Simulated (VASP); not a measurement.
Wanted: the native input for a VASP 6.6.1 run.

| Property | Result |
| --- | --- |
| Task | electric field gradients |
| Functional | PBEsol |
| Potentials or basis | VASP PAW PBE potentials, release 64 (Rh_pv) |
| Cutoff | 400 eV |
| k mesh | 16 × 16 × 16 |
| Occupations | fermi-dirac, width 0.08 eV |
| Spin | no spin polarisation |
| Dipole correction | no |
| Further INCAR settings | ALGO = Normal; EDIFF = 1e-08; NBANDS = 14 |

The structure of Rh lies in POSCAR:

```
Rh
1.0
   -0.0570465000      1.8730267500      1.8730267500
    1.8730267500     -0.0570465000      1.8730267500
    1.8730267500      1.8730267500     -0.0570465000
Rh
1
Direct
    0.0000000000      0.0000000000      0.0000000000
```

This cell differs from its parent crystal: equal xy, yz and zx shear strains of -3 %.

These files were run (other wordings do the same):

INCAR

```
SYSTEM = Rh
PREC = Accurate
ENCUT = 400
EDIFF = 1E-8
ISMEAR = -1
SIGMA = 0.08
LREAL = .False.
LASPH = .True.
NELM = 120
ALGO = Normal
ISIF = 2
LWAVE = .False.
LCHARG = .False.
GGA = PS
LEFG = .True.
NBANDS = 14
GGA_COMPAT = .False.
```

KPOINTS

```
Automatic mesh
0
Gamma
  16 16 16
  0 0 0
```

Potentials or basis: VASP PAW PBE potentials, release 64 (Rh_pv).

Launch:

```bash
$ cat potpaw_PBE.64/Rh_pv/POTCAR > POTCAR
$ mpirun -np 1 vasp_std > vasp.out
```

It gave:

```json
{
  "Pressure": "-5.2 GPa",
  "Band gap on the k mesh": "zero (an odd number of electrons rules out a gap without spin polarisation)",
  "Largest electric field gradient by atom": "Rh -5.7 V/Å²"
}
```

Caveat: the cell differs from its parent crystal (equal xy, yz and zx shear strains of -3 %); the cell stands under tension; without QUAD_EFG the Cq values of the log hold for a quadrupole moment of 1 mb, not for the nuclei; the PAW data sets were made with another functional, which shifts forces and pressure a little.

Run time: 63 s on 1 thread of Intel Xeon 8481C, on a shared host, peak memory 0.16 GiB.
